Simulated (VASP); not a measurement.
Write the native input for VASP 6.6.1 that does the following.

| Item | Value |
| --- | --- |
| Task | single point |
| Functional | PBEsol |
| Dispersion | D4 |
| Potentials or basis | VASP PAW PBE potentials, release 64 (S, Mo_sv, Se) |
| Cutoff | 400 eV |
| k mesh | 12 × 12 × 1 |
| Occupations | gaussian, width 0.04 eV |
| Spin | no spin polarisation |
| Dipole correction | yes |
| Further INCAR settings | ALGO = Normal; EDIFF = 1e-06; NBANDS = 20; NELMDL = -8 |

The structure of MoSeS lies in POSCAR:

```
MoSeS
1.0
    3.1854210977      0.0000000000      0.0000000000
   -1.5927105489      2.7586555924      0.0000000000
    0.0000000000      0.0000000000     25.1912758847
S Mo Se
1 1 1
Direct
    0.6666666667      0.3333333333      0.5456801663
    0.3333333333      0.6666666667      0.6108466671
    0.6666666667      0.3333333333      0.6778677563
```

One way to write it, as run:

INCAR

```
PREC = Accurate
ENCUT = 400
EDIFF = 1E-6
ISMEAR = 0
SIGMA = 0.04
LREAL = F
LASPH = T
NELM = 120
ALGO = Normal
ISIF = 2
LWAVE = F
LCHARG = T
LDIPOL = T
IDIPOL = 3
DIPOL = 0.5 0.5 0.611
GGA = PS
IVDW = 13
LELF = T
LVHAR = T
LVACPOTAV = T
NBANDS = 20
GGA_COMPAT = F
NELMDL = -8
```

KPOINTS

```
Automatic mesh
0
Gamma
  12 12 1
```

Potentials or basis: VASP PAW PBE potentials, release 64 (S, Mo_sv, Se).

Command:

```console
$ cat potpaw_PBE.64/S/POTCAR potpaw_PBE.64/Mo_sv/POTCAR potpaw_PBE.64/Se/POTCAR > POTCAR
$ mpirun -np 1 vasp_std > vasp.out
```

It gave:

```yaml
Largest_force: 1.775 eV/Å
Band_gap_on_the_k_mesh: 1.57 eV (least direct gap 1.83 eV)
Dispersion_energy_per_atom: -0.179 eV
```

Caveat: the PAW data sets were made with another functional, which shifts forces and pressure a little.

Wall time 58 s on 1 thread of AMD EPYC 9R45 96-Core Processor (Zen 5), on a shared host, peak memory 0.27 GiB.
